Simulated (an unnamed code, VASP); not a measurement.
**Rb: VASP beside the unnamed code**

Contents of INCAR:

```
SYSTEM = Rb
  AGGAC = 1.0
  AGGAX = 1.0
  ALDAC = 0.0
  ALDAX = 1.0
  ALGO = Normal
  EDIFF = 1E-7
  ENCUT = 520
  GGA = B5
  ISIF = 2
  ISMEAR = -1
  LASPH = .TRUE.
  LCHARG = .FALSE.
  LREAL = .FALSE.
  LWAVE = .FALSE.
  NBANDS = 26
  NELM = 80
  PREC = Accurate
  SIGMA = 0.1
```

The input KPOINTS:

```
k-points
0
G
  8 8 3
  0 0 0
```

POSCAR

```
Rb
1.0
    5.1830213629      0.0000000000      0.0000000000
   -2.5915106815      4.4886281687      0.0000000000
    0.0000000000      0.0000000000     17.1020089771
Rb
4
Direct
    1.0000000000      1.0000000000      0.0000000000
    1.0000000000      0.0000000000      0.5000000000
    0.3333333333      0.6666666667      0.2500000000
    0.6666666667      0.3333333333      0.7500000000
```

Input for the unnamed code:

```yaml
crystal:
  lattice:
    - [5.1830213629, 0.0, 0.0]
    - [-2.5915106815, 4.4886281687, 0.0]
    - [0.0, 0.0, 17.1020089771]
  atoms:
    - { symbol: Rb, position: [1.0, 1.0, 0.0] }
    - { symbol: Rb, position: [1.0, 0.0, 0.5] }
    - { symbol: Rb, position: [0.3333333333, 0.6666666667, 0.25] }
    - { symbol: Rb, position: [0.6666666667, 0.3333333333, 0.75] }
hamiltonian:
  xc: blyp
  pseudopotentials:
    kind: paw
    paw:
      Rb: "pseudopotentials/Rb.paw"
basis:
  ecutwfc: 420
  fft_grid_basis: typed
kpoints:
  mp_grid: { grid: [8, 8, 3], shift: [0, 0, 0] }
magnetization:
  spin_polarized: false
scf:
  occupations: { method: fermi_dirac, width: 0.1 }
  lower_state_search: "off"
output:
  stress: true
  write_density: true
  write_potential: true
  elf: true
  volumetric_format: npy
```

Alike in both runs: task single point; functional BLYP; k mesh 8 × 8 × 3; occupations fermi-dirac, width 0.1 eV; no spin polarisation.

```csv
,VASP,unnamed code
version,VASP 6.6.1,unnamed code
potentials or method,"VASP PAW PBE potentials, release 64 (Rb_sv)","plane waves (420 eV) with PAW, scalar-relativistic"
plane-wave cutoff (eV),520,420
valence electrons in the cell,36,36
```

```csv
,VASP,unnamed code,unnamed code less VASP
pressure (GPa),-0.1,-0.1,0.00
```

VASP's potentials were made for PBE, not for BLYP.
